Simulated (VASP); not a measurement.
# Os in VASP: single point with PBE

Aim: the single point of Os with PBE.

All numbers are computed with VASP 6.6.1; they aren't measurements. Logs are shortened: lines on timing, memory, paths and dates and some standing lists are left out, and cuts for length are marked.

### 1 The cell of the first run

The cell holds a single atom in a box, 1 atom: a = 14.000 Å, b = 14.400 Å, c = 14.800 Å, α = 90.00°, β = 90.00°, γ = 90.00°.

### 2 Single point, PBE, collinear spin

INCAR

```
PREC     = Accurate       # precision mode
ENCUT    = 520            # plane-wave cutoff, eV
EDIFF    = 1E-6           # SCF threshold, eV
ISMEAR   = -1             # smearing method
SIGMA    = 0.01           # smearing width, eV
LREAL    = F              # projectors in reciprocal space
LASPH    = T              # aspherical terms in the spheres
NELM     = 150            # most SCF steps
ALGO     = Normal         # electronic algorithm
ISIF     = 2              # what is computed and relaxed
LWAVE    = F              # write WAVECAR
LCHARG   = T              # write CHGCAR
ISPIN    = 2              # spin polarisation
MAGMOM   = 4              # initial moments
LORBIT   = 11             # projections on sites
LMAXMIX  = 4              # l up to which the mixer works
GGA      = PE             # functional
LELF     = T              # ELF
LVHAR    = T            
ISYM     = 0            
NBANDS   = 14             # bands
```

KPOINTS

```
regular mesh
0
Gamma
  1 1 1
```

POSCAR

```
Os
1.0
   14.0000000000      0.0000000000      0.0000000000
    0.0000000000     14.4000000000      0.0000000000
    0.0000000000      0.0000000000     14.8000000000
Os
1
Direct
    0.5000000000      0.5000000000      0.5000000000
```

Potentials or basis: VASP PAW PBE potentials, release 64 (Os).

Launch:

```console
$ cat potpaw_PBE.64/Os/POTCAR > POTCAR
$ mpirun -np 1 vasp_gam > vasp.out
```

OUTCAR:

```text
PREC = Accurate
   ENCUT = 520
   EDIFF = 1E-6
   ISMEAR = -1
   LREAL = F
   LASPH = T
   NELM = 150
   ISIF = 2
   ISPIN = 2
   LORBIT = 11
   GGA = PE
   ISYM = 0

 ion  position               nearest neighbor table
   1  0.500  0.500  0.500-

IMPORTANT INFORMATION: All symmetrisations will be switched off!
NOSYMM: (Re-)initialisation of all symmetry stuff for point group C_1.

----------------------------------------------------------------------------------------

                                     Primitive cell

  volume of cell :    2983.6800

  direct lattice vectors                    reciprocal lattice vectors
    14.000000000  0.000000000  0.000000000     0.071428571  0.000000000  0.000000000
     0.000000000 14.400000000  0.000000000     0.000000000  0.069444444  0.000000000
     0.000000000  0.000000000 14.800000000     0.000000000  0.000000000  0.067567568

  length of vectors
    14.000000000 14.400000000 14.800000000     0.071428571  0.069444444  0.067567568

  position of ions in fractional coordinates (direct lattice)
     0.500000000  0.500000000  0.500000000

  ion indices of the primitive-cell ions
   primitive index   ion index
                 1           1

----------------------------------------------------------------------------------------

 KPOINTS: regular mesh

Automatic generation of k-mesh.
 Grid dimensions read from file:
 generate k-points for:    1    1    1

 Generating k-lattice:

  Cartesian coordinates                     Fractional coordinates (reciprocal lattice)
     0.071428571  0.000000000  0.000000000     1.000000000  0.000000000  0.000000000
     0.000000000  0.069444444  0.000000000     0.000000000  1.000000000  0.000000000
     0.000000000  0.000000000  0.067567568     0.000000000  0.000000000  1.000000000

  Length of vectors
     0.071428571  0.069444444  0.067567568

  Shift w.r.t. Gamma in fractional coordinates (k-lattice)
     0.000000000  0.000000000  0.000000000

 Subroutine IBZKPT returns following result:
 ===========================================

 Found      1 irreducible k-points:

 Following reciprocal coordinates:
            Coordinates               Weight
  0.000000  0.000000  0.000000      1.000000
   k-points           NKPTS =      1   k-points in BZ     NKDIM =      1   number of bands    NBANDS=     14
   number of dos      NEDOS =    301   number of ions     NIONS =      1
   total plane-waves  NPLWV = ******
   dimension x,y,z NGX =   108 NGY =  108 NGZ =  112
   dimension x,y,z NGXF=   216 NGYF=  216 NGZF=  224
   ions per type =               1
   NGX,Y,Z   is equivalent  to a cutoff of  12.82, 12.47, 12.58 a.u.
   NGXF,Y,Z  is equivalent  to a cutoff of  25.65, 24.94, 25.16 a.u.
 SYSTEM =  unknown system
   PREC   = accura    normal or accurate (medium, high low for compatibility)
   ISTART =      0    job   : 0-new  1-cont  2-samecut
   ICHARG =      2    charge: 1-file 2-atom 10-const
   ISPIN  =      2    spin polarized calculation?
   LNONCOLLINEAR =      F non collinear calculations
   LSORBIT =      F    spin-orbit coupling
   LASPH  =      T    aspherical Exc in radial PAW
   ENCUT  =  520.0 eV  38.22 Ry    6.18 a.u.  26.03 26.77 27.52*2*pi/ulx,y,z
   NELM   =    150;   NELMIN=  2; NELMDL= -5     # of ELM steps
   EDIFF  = 0.1E-05   stopping-criterion for ELM
   LREAL  =      F    real-space projection
   EDIFFG = 0.1E-04   stopping-criterion for IOM
   NSW    =      0    number of steps for IOM
   IBRION =     -1    ionic relax: 0-MD 1-quasi-New 2-CG
   NFREE  =      0    steps in history (QN), initial steepest desc. (CG)
   ISIF   =      2    stress and relaxation
   ISYM   =      0    0-nonsym 1-usesym 2-fastsym
   POTIM  = 0.5000    time-step for ionic-motion
   TEBEG  =    0.0;   TEEND  =   0.0 temperature during run
   PSTRESS=    0.0 pullay stress
   NELECT =       8.0000    total number of electrons
   NUPDOWN=      -1.0000    fix difference up-down
   EMIN   =  10.00;   EMAX   =-10.00  energy-range for DOS
   EFERMI =   0.00;   METHOD = LEGACY
   ISMEAR =    -1;   SIGMA  =   0.01  broadening in eV -4-tet -1-fermi 0-gaus
   EFERMI_NEDOS =   21; number of points for ismear=-14 and -15
   IALGO  =     38    algorithm
   IMIX   =      4    mixing-type and parameters
     AMIX     =   0.40;   BMIX     =  1.00
     AMIX_MAG =   1.60;   BMIX_MAG =  1.00
  volume/ion in A,a.u.               =    2983.68     20134.87
  Fermi-wavevector in a.u.,A,eV,Ry     =   0.227433  0.429787  0.703774  0.051726
  Thomas-Fermi vector in A             =   1.016906
   LORBIT       =     11    0 simple, 1 ext, 2 COOP (PROOUT), +10 PAW based schemes
   GGA     = PE    functional components
   LHFCALC =     F    Hartree Fock is set to
   AEXX    =    0.0000 exact exchange contribution
   IVDW    =     0    specifies the selected vdW correction
   LEPSILON=     F    determine dielectric tensor
   LRPA    =     F    only Hartree local field effects (RPA)
 spin polarized calculation
  energy-cutoff  :      520.00
  volume of cell :     2983.68
 maximum number of plane-waves:     40220
 NGX is ok and might be reduce to   108

 number of electron       8.0000000 magnetization       4.0000000

 Free energy of the ion-electron system (eV)
  ---------------------------------------------------
  ext. energy  EPLUGINS =         0.00000000
  ---------------------------------------------------
  free energy    TOTEN  =        -2.85448019 eV

  energy without entropy =       -2.84097086  energy(sigma->0) =       -2.84772552

 E-fermi :  -5.0206     XC(G=0):  -0.3605

 val. band max:       -5.0243578916   @ k =   0.0000   0.0000   0.0000
 cond. band min:      -5.0167684384   @ k =   0.0000   0.0000   0.0000
 fundamental gap:      0.0075894531
 Fermi energy:        -5.0205631650

 spin component 1

 k-point     1 :       0.0000    0.0000    0.0000
  band No.  band energies     occupation
      1      -7.3581      1.00000
      2      -7.3113      1.00000
      3      -7.3080      1.00000
      4      -7.0628      1.00000
      5      -6.8710      1.00000
      6      -6.5833      1.00000
      7      -1.3897      0.00000
      8      -1.3884      0.00000
      9      -1.3641      0.00000
     10      -0.0844      0.00000
     11       0.6147      0.00000
     12       0.6724      0.00000
     13       0.6973      0.00000
     14       0.7687      0.00000
 Fermi energy:        -5.0205631650

 spin component 2

 k-point     1 :       0.0000    0.0000    0.0000
  band No.  band energies     occupation
      1      -5.2620      1.00000
      2      -5.0244      0.59375
      3      -5.0168      0.40625
      4      -4.6194      0.00000
      5      -4.5062      0.00000
      6      -4.4943      0.00000
      7      -0.9201      0.00000
      8      -0.9155      0.00000
      9      -0.8965      0.00000
     10      -0.0902      0.00000
     11       0.6130      0.00000
     12       0.6483      0.00000
     13       0.6852      0.00000
     14       0.7845      0.00000

------------------------ aborting loop because EDIFF is reached ----------------------------------------

  FORCE on cell =-STRESS in cart. coord.  units (eV):
  Direction    XX          YY          ZZ          XY          YZ          ZX
  --------------------------------------------------------------------------------------
  -------------------------------------------------------------------------------------
  Total       -0.0208969     -0.0055290     -0.0173053     -0.0028683      0.0207167     -0.0029734
  in kB       -0.0112212     -0.0029690     -0.0092926     -0.0015402      0.0111245     -0.0015966
  external PRESSURE =      -0.0078276 kB  Pullay stress =       0.0000000 kB

 VOLUME and BASIS-vectors are now :
 -----------------------------------------------------------------------------
  energy-cutoff  :      520.00
  volume of cell :     2983.68
      direct lattice vectors                 reciprocal lattice vectors
    14.000000000  0.000000000  0.000000000     0.071428571  0.000000000  0.000000000
     0.000000000 14.400000000  0.000000000     0.000000000  0.069444444  0.000000000
     0.000000000  0.000000000 14.800000000     0.000000000  0.000000000  0.067567568

 POSITION                                       TOTAL-FORCE (eV/Angst)
 -----------------------------------------------------------------------------------
      7.00000      7.20000      7.40000         0.000000      0.000000     -0.000000
 -----------------------------------------------------------------------------------
    total drift:                                0.000000      0.000000     -0.000000

  FREE ENERGIE OF THE ION-ELECTRON SYSTEM (eV)
  ---------------------------------------------------
  free  energy   TOTEN  =        -2.8544801862 eV

  energy  without entropy=       -2.8409708635  energy(sigma->0) =       -2.84772552

 total charge

# of ion       s       p       d       tot
------------------------------------------
    1        0.891   0.000   5.346   6.237

 magnetization (x)

# of ion       s       p       d       tot
------------------------------------------
    1        0.066   0.000   3.623   3.689
```

Wall time 20 min (1 thread of AMD EPYC 9R14 (Zen 4), shared host); peak memory 2.9 GiB.

Results:

| Quantity | Value |
| --- | --- |
| Free energy | -2.8545 eV |
| Pressure | 0.0 GPa |
| Band gap on the k mesh | 0.01 eV |
| Net moment | 4.00 μB per cell |
| Site moments | Os +3.69 μB |
| Valence electrons inside the program's atomic spheres | Os 6.24 |

Caveat: spin-orbit coupling is left out, which moves the levels of the heavy elements.
